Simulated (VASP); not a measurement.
Rb3Sr:

```
CELL_PARAMETERS angstrom
0.00000 5.44029 5.44029
5.44029 0.00000 5.44029
5.44029 5.44029 0.00000
ATOMIC_POSITIONS crystal
Rb 0.25000 0.25000 0.25000
Rb 0.75000 0.75000 0.75000
Rb 0.50000 0.50000 0.50000
Sr 0.00000 0.00000 0.00000
```

```yaml
Program: VASP 6.6.1
Task: relaxation of cell and atoms
Functional: LDA
Potentials_or_basis: VASP PAW LDA potentials, release 64 (Rb_sv, Sr_sv)
Cutoff: 500 eV
k_mesh: 4 × 4 × 4
Occupations: methfessel-paxton, width 0.1 eV
Spin: no spin polarisation
```

At the start: pressure -0.6 GPa; volume 80.51 Å³/atom.

Question: How do energy, volume and symmetry change on relaxing?

Answer: Over 4 steps the energy falls by 23.3 meV/atom and the volume is 68.85 Å³/atom (-14.5 %); space group Fm-3m (No. 225, to 0.1 Å) before and after.

Step by step:
```tsv
step	energy change (eV)	largest force (eV/Å)	pressure (GPa)	volume (Å³)
1	0.0000	0.0000	-0.58	322.03
2	-0.0433	0.0000	-0.45	308.65
3	-0.0902	0.0000	-0.13	283.63
4	-0.0931	0.0000	0.01	275.39
```

Final structure:
```xyz
4
Lattice="0.0000 5.1638 5.1638 5.1638 0.0000 5.1638 5.1638 5.1638 0.0000" Properties=species:S:1:pos:R:3 pbc="T T T"
Rb    2.5819    2.5819    2.5819
Rb    7.7457    7.7457    7.7457
Rb    5.1638    5.1638    5.1638
Sr   10.3277    5.1638    5.1638
```

Cost: the LDA cell relaxation behind this (4 atoms in its input) took 4.9 min of wall time on one MPI rank of Intel Xeon (Emerald Rapids). Launch command: `mpirun -np 1 vasp_std > vasp.out`. The host was shared with other jobs, which can slow a run.
